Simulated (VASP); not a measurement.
# Zr3S2 (R32) in VASP: a series of runs

Runs on Zr3S2. Level: PBEsol. Tasks: single point.

Everything below comes from runs of VASP 6.6.1. Logs are shortened: lines on timing, memory, paths and dates and some standing lists are left out, and cuts for length are marked.

**1. The cell of the first run**

The structure is trigonal, space group R32 (No. 155). Conventional cell: a = 6.048 Å, b = 6.048 Å, c = 9.246 Å, α = 90.00°, β = 90.00°, γ = 120.00°. Within 3.3 Å of Zr (site symmetry 2) lie 4 S at 2.54 to 2.55 Å and 2 Zr at 3.08 Å. S (site symmetry 3) has 6 Zr at 2.54 to 2.55 Å and 1 S at 3.05 Å within 3.3 Å.

**2. Single point, PBEsol**

Input file INCAR:

```
  ALGO = Normal
  EDIFF = 1E-6
  ENCUT = 520
  GGA = PS
  ISIF = 2
  ISMEAR = 0
  LASPH = True
  LCHARG = True
  LELF = True
  LREAL = False
  LVHAR = True
  LWAVE = False
  NBANDS = 32
  NELM = 80
  PREC = Accurate
  SIGMA = 0.15
```

Input file KPOINTS:

```
k-points
0
Gamma
  12 12 12
```

Input file POSCAR:

```
Zr3S2
1.0
    3.0240356754      1.7459278112      3.0820130201
   -3.0240356754      1.7459278112      3.0820130201
    0.0000000000     -3.4918556224      3.0820130202
Zr S
3 2
Direct
    0.1618381723      0.8381618277      0.5000000000
    0.5000000000      0.1618381723      0.8381618277
    0.8381618277      0.5000000000      0.1618381723
    0.3349612457      0.3349612457      0.3349612457
    0.6650387543      0.6650387543      0.6650387543
```

Potentials or basis: VASP PAW PBE potentials, release 64 (Zr_sv, S).

Command:

```sh
$ cat potpaw_PBE.64/Zr_sv/POTCAR potpaw_PBE.64/S/POTCAR > POTCAR
$ mpirun -np 1 vasp_std > vasp.out
```

OUTCAR:

```text
EDIFF = 1E-6
   ENCUT = 520
   GGA = PS
   ISIF = 2
   ISMEAR = 0
   LASPH = True
   LREAL = False
   NELM = 80
   PREC = Accurate

 ion  position               nearest neighbor table
   1  0.162  0.838  0.500-   4 2.54   5 2.54   5 2.55   4 2.55   3 3.08   2 3.08   2 3.47   3 3.47
                             3 3.47   2 3.47   3 3.54   2 3.54
   2  0.500  0.162  0.838-   4 2.54   5 2.54   5 2.55   4 2.55   3 3.08   1 3.08   1 3.47   1 3.47
                             3 3.47   3 3.47   3 3.54   1 3.54
   3  0.838  0.500  0.162-   5 2.54   4 2.54   4 2.55   5 2.55   2 3.08   1 3.08   1 3.47   1 3.47
                             2 3.47   2 3.47   2 3.54   1 3.54
   4  0.335  0.335  0.335-   1 2.54   2 2.54   3 2.54   3 2.55   2 2.55   1 2.55
   5  0.665  0.665  0.665-   1 2.54   3 2.54   2 2.54   2 2.55   3 2.55   1 2.55

  LATTYP: Found a trigonal (rhomboedric) cell.
 ALAT       =     4.6574520871
 COS(alpha) =     0.1568457671

  Lattice vectors:

 A1 = (   3.0240356754,   1.7459278112,   3.0820130201)
 A2 = (  -3.0240356754,   1.7459278112,   3.0820130201)
 A3 = (   0.0000000000,  -3.4918556224,   3.0820130202)

Analysis of symmetry for initial positions (statically):
=====================================================================
 Subroutine PRICEL returns:
 Original cell was already a primitive cell.

 Routine SETGRP: Setting up the symmetry group for a
 trigonal (rhombohedral) supercell.

 Subroutine GETGRP returns: Found  6 space group operations
 (whereof  6 operations were pure point group operations)
 out of a pool of 12 trial point group operations.

The static configuration has the point symmetry D_3 .

Analysis of symmetry for dynamics (positions and initial velocities):
=====================================================================
 Subroutine PRICEL returns:
 Original cell was already a primitive cell.

 Routine SETGRP: Setting up the symmetry group for a
 trigonal (rhombohedral) supercell.

 Subroutine GETGRP returns: Found  6 space group operations
 (whereof  6 operations were pure point group operations)
 out of a pool of 12 trial point group operations.

The dynamic configuration has the point symmetry D_3 .

 Subroutine INISYM returns: Found  6 space group operations
 (whereof  6 operations are pure point group operations),
 and found     1 'primitive' translations

----------------------------------------------------------------------------------------

[... 99 lines left out ...]
   LREAL  =      F    real-space projection
   EDIFFG = 0.1E-04   stopping-criterion for IOM
   NSW    =      0    number of steps for IOM
   IBRION =     -1    ionic relax: 0-MD 1-quasi-New 2-CG
   NFREE  =      0    steps in history (QN), initial steepest desc. (CG)
   ISIF   =      2    stress and relaxation
   ISYM   =      2    0-nonsym 1-usesym 2-fastsym
   POTIM  = 0.5000    time-step for ionic-motion
   TEBEG  =    0.0;   TEEND  =   0.0 temperature during run
   PSTRESS=    0.0 pullay stress
   NELECT =      48.0000    total number of electrons
   NUPDOWN=      -1.0000    fix difference up-down
   EMIN   =  10.00;   EMAX   =-10.00  energy-range for DOS
   EFERMI =   0.00;   METHOD = LEGACY
   ISMEAR =     0;   SIGMA  =   0.15  broadening in eV -4-tet -1-fermi 0-gaus
   EFERMI_NEDOS =   21; number of points for ismear=-14 and -15
   IALGO  =     38    algorithm
   IMIX   =      4    mixing-type and parameters
     AMIX     =   0.40;   BMIX     =  1.00
     AMIX_MAG =   1.60;   BMIX_MAG =  1.00
  volume/ion in A,a.u.               =      19.53       131.77
  Fermi-wavevector in a.u.,A,eV,Ry     =   1.292079  2.441675 22.714480  1.669467
  Thomas-Fermi vector in A             =   2.423809
   LORBIT       =      0    0 simple, 1 ext, 2 COOP (PROOUT), +10 PAW based schemes
   GGA     = PS    functional components
   LHFCALC =     F    Hartree Fock is set to
   AEXX    =    0.0000 exact exchange contribution
   IVDW    =     0    specifies the selected vdW correction
   LEPSILON=     F    determine dielectric tensor
   LRPA    =     F    only Hartree local field effects (RPA)
 non-spin polarized calculation
 Gauss-broadening in eV      SIGMA  =   0.15
  energy-cutoff  :      520.00
  volume of cell :       97.63
 maximum number of plane-waves:      2651
   NGX = 17   NGY = 17   NGZ = 17

 number of electron      47.9999996 magnetization

 Free energy of the ion-electron system (eV)
  ---------------------------------------------------
  ext. energy  EPLUGINS =         0.00000000
  ---------------------------------------------------
  free energy    TOTEN  =       -41.38183891 eV

  energy without entropy =      -41.33347031  energy(sigma->0) =      -41.35765461

 E-fermi :   9.2613     XC(G=0): -11.2106

 val. band max:        9.2593993802   @ k =   0.2500   0.2500   0.0000
 cond. band min:       9.2640285973   @ k =  -0.2500   0.0833   0.0000
 fundamental gap:      0.0046292172
 Fermi energy:         9.2612883890

 k-point     1 :       0.0000    0.0000    0.0000
  band No.  band energies     occupation
      1     -39.6367      2.00000
      2     -39.5348      2.00000
      3     -39.5348      2.00000
      4     -17.9615      2.00000
      5     -17.9615      2.00000
      6     -17.8371      2.00000
[... 829 lines left out ...]
     31      12.2312      0.00000
     32      12.9275      0.00000

 [... further k-points ...]

------------------------ aborting loop because EDIFF is reached ----------------------------------------

  FORCE on cell =-STRESS in cart. coord.  units (eV):
  Direction    XX          YY          ZZ          XY          YZ          ZX
  --------------------------------------------------------------------------------------
  -------------------------------------------------------------------------------------
  Total       -1.6329835     -1.6329835      8.3742676      0.0000000      0.0000000      0.0000000
  in kB      -26.7974495    -26.7974495    137.4227091      0.0000000      0.0000000      0.0000000
  external PRESSURE =      27.9426033 kB  Pullay stress =       0.0000000 kB

 VOLUME and BASIS-vectors are now :
 -----------------------------------------------------------------------------
  energy-cutoff  :      520.00
  volume of cell :       97.63
      direct lattice vectors                 reciprocal lattice vectors
     3.024035675  1.745927811  3.082013020     0.165341965  0.095460228  0.108154421
    -3.024035675  1.745927811  3.082013020    -0.165341965  0.095460228  0.108154421
     0.000000000 -3.491855622  3.082013020     0.000000000 -0.190920456  0.108154421

 POSITION                                       TOTAL-FORCE (eV/Angst)
 -----------------------------------------------------------------------------------
     -2.04523      0.00000      4.62302         0.081901      0.000000      0.000000
      1.02261     -1.77122      4.62302        -0.040951      0.070929     -0.000000
      1.02261      1.77122      4.62302        -0.040951     -0.070929      0.000000
      0.00000      0.00000      3.09706         0.000000      0.000000     -0.370528
      0.00000      0.00000      6.14897         0.000000      0.000000      0.370528
 -----------------------------------------------------------------------------------
    total drift:                                0.000000     -0.000000      0.000000

  FREE ENERGIE OF THE ION-ELECTRON SYSTEM (eV)
  ---------------------------------------------------
  free  energy   TOTEN  =       -41.3818389058 eV

  energy  without entropy=      -41.3334703064  energy(sigma->0) =      -41.35765461
```

OSZICAR:

```text
N       E                     dE             d eps       ncg     rms          rms(c)
DAV:   1     0.447444380728E+03    0.44744E+03   -0.24939E+04 12120   0.147E+03
DAV:   2    -0.628691522832E+01   -0.45373E+03   -0.43737E+03 14320   0.413E+02
DAV:   3    -0.403486472385E+02   -0.34062E+02   -0.33245E+02 18816   0.907E+01
DAV:   4    -0.432170857001E+02   -0.28684E+01   -0.28532E+01 18072   0.230E+01
DAV:   5    -0.433136980045E+02   -0.96612E-01   -0.96593E-01 17160   0.422E+00    0.272E+01
DAV:   6    -0.414644061224E+02    0.18493E+01   -0.55439E+00 14552   0.114E+01    0.124E+01
DAV:   7    -0.413950983573E+02    0.69308E-01   -0.12850E+00 19920   0.478E+00    0.369E+00
DAV:   8    -0.413846382126E+02    0.10460E-01   -0.21613E-01 14168   0.213E+00    0.719E-01
DAV:   9    -0.413817600727E+02    0.28781E-02   -0.30992E-02 15808   0.790E-01    0.291E-01
DAV:  10    -0.413818784147E+02   -0.11834E-03   -0.45635E-03 16312   0.482E-01    0.678E-02
DAV:  11    -0.413818421644E+02    0.36250E-04   -0.22386E-04 15616   0.107E-01    0.498E-02
DAV:  12    -0.413818382894E+02    0.38750E-05   -0.42814E-05 18664   0.370E-02    0.202E-02
DAV:  13    -0.413818389058E+02   -0.61636E-06   -0.34270E-06 13456   0.126E-02
   1 F= -.41381839E+02 E0= -.41357655E+02  d E =-.483686E-01
```

stdout:

```text
POSCAR found type information on POSCAR ZrS
 POSCAR found :  2 types and       5 ions
 scaLAPACK will be used
 -----------------------------------------------------------------------------
|                                                                             |
|                                                                             |
|     You enforced a specific xc type in the INCAR file but a different       |
|     I HOPE YOU KNOW WHAT YOU ARE DOING!                                     |
|                                                                             |
 -----------------------------------------------------------------------------

 LDA part: xc-table for (Slater+PW92), standard interpolation
 POSCAR, INCAR and KPOINTS ok, starting setup
 FFT: planning ... GRIDC
 FFT: planning ... GRID_SOFT
 FFT: planning ... GRID
 WAVECAR not read
 entering main loop
```

It took 7.4 min on 1 thread of Intel Xeon Platinum 8259CL at 2.50GHz (Skylake/Cascade Lake), shared host; peak memory 0.53 GiB.

What came out:

* Free energy: -41.3818 eV
* Pressure: 2.8 GPa
* Largest force: 0.371 eV/Å
* Band gap on the k mesh: zero (bands 24 and 25 overlap by 0.29 eV)

Forces on the atoms (eV/Å):
```
Zr   0.082  0.000  0.000
Zr  -0.041  0.071  0.000
Zr  -0.041 -0.071  0.000
S    0.000  0.000 -0.371
S    0.000  0.000  0.371
```

Stress tensor (GPa, compression positive):
```
-2.68  0.00  0.00
 0.00 -2.68  0.00
 0.00  0.00 13.74
```

Caveat: the stress differs along the axes, from -3 to 14 GPa; the PAW data sets were made with another functional, which shifts forces and pressure a little.

**3. Single point, PBEsol**

Input file INCAR:

```
PREC = Accurate
ENCUT = 520
EDIFF = 1E-6
ISMEAR = 0
SIGMA = 0.15
LREAL = F
LASPH = T
NELM = 60
ALGO = Normal
ISIF = 2
LWAVE = F
LCHARG = F
GGA = PS
NBANDS = 32
```

Input file KPOINTS:

```
regular mesh
0
Gamma
  12 12 12
```

Changes to POSCAR since step 2:

```diff
@@ -2,5 +2,5 @@
 1.0
-    3.0240356754      1.7459278112      3.0820130201
-   -3.0240356754      1.7459278112      3.0820130201
-    0.0000000000     -3.4918556224      3.0820130202
+    2.6956663471      1.5563436911      3.8786091349
+   -2.6956663471      1.5563436911      3.8786091349
+    0.0000000000     -3.1126873823      3.8786091350
 Zr S
```

Potentials or basis: VASP PAW PBE potentials, release 64 (Zr_sv, S).

Command:

```sh
$ cat potpaw_PBE.64/Zr_sv/POTCAR potpaw_PBE.64/S/POTCAR > POTCAR
$ mpirun -np 1 vasp_std > vasp.out
```

Run time: 9.8 min. Hardware: 1 thread of Intel Xeon Platinum 8259CL at 2.50GHz (Skylake/Cascade Lake), shared host; peak memory 0.57 GiB.

It converged, with:

```
Free energy            : -41.1870 eV
Pressure               : -0.1 GPa
Largest force          : 0.174 eV/Å
Band gap on the k mesh : zero (bands 24 and 25 overlap by 0.55 eV)
```

Forces in eV/Å, atoms in the order of the input:
```
Zr   0.013  0.000  0.000
Zr  -0.006  0.011  0.000
Zr  -0.006 -0.011  0.000
S    0.000  0.000 -0.174
S    0.000  0.000  0.174
```

Stress tensor (GPa, compression positive):
```
  6.94   0.00   0.00
  0.00   6.94   0.00
  0.00   0.00 -14.13
```

Levels at points of the mesh, in eV from the Fermi level:
| k point | band 20 | band 21 | band 22 | band 23 | band 24 | band 25 | band 26 | band 27 | band 28 | band 29 |
| --- | --- | --- | --- | --- | --- | --- | --- | --- | --- | --- |
| (0.00, 0.00, 0.00) | -3.45 | -3.03 | -1.52 | 0.05 | 0.05 | 0.85 | 0.85 | 1.29 | 3.04 | 3.04 |
| (0.50, 0.00, 0.00) | -2.67 | -1.49 | -1.15 | -0.79 | -0.62 | -0.20 | 0.87 | 1.56 | 2.16 | 2.49 |
| (0.50, 0.50, 0.00) | -2.93 | -2.13 | -1.04 | -0.87 | -0.45 | -0.44 | 1.05 | 1.57 | 2.11 | 2.44 |
| (0.50, 0.50, 0.50) | -3.68 | -1.21 | -0.67 | -0.20 | -0.20 | 0.77 | 0.77 | 1.08 | 1.33 | 1.33 |

Caveat: the stress differs along the axes, from -14 to 7 GPa; the PAW data sets were made with another functional, which shifts forces and pressure a little.
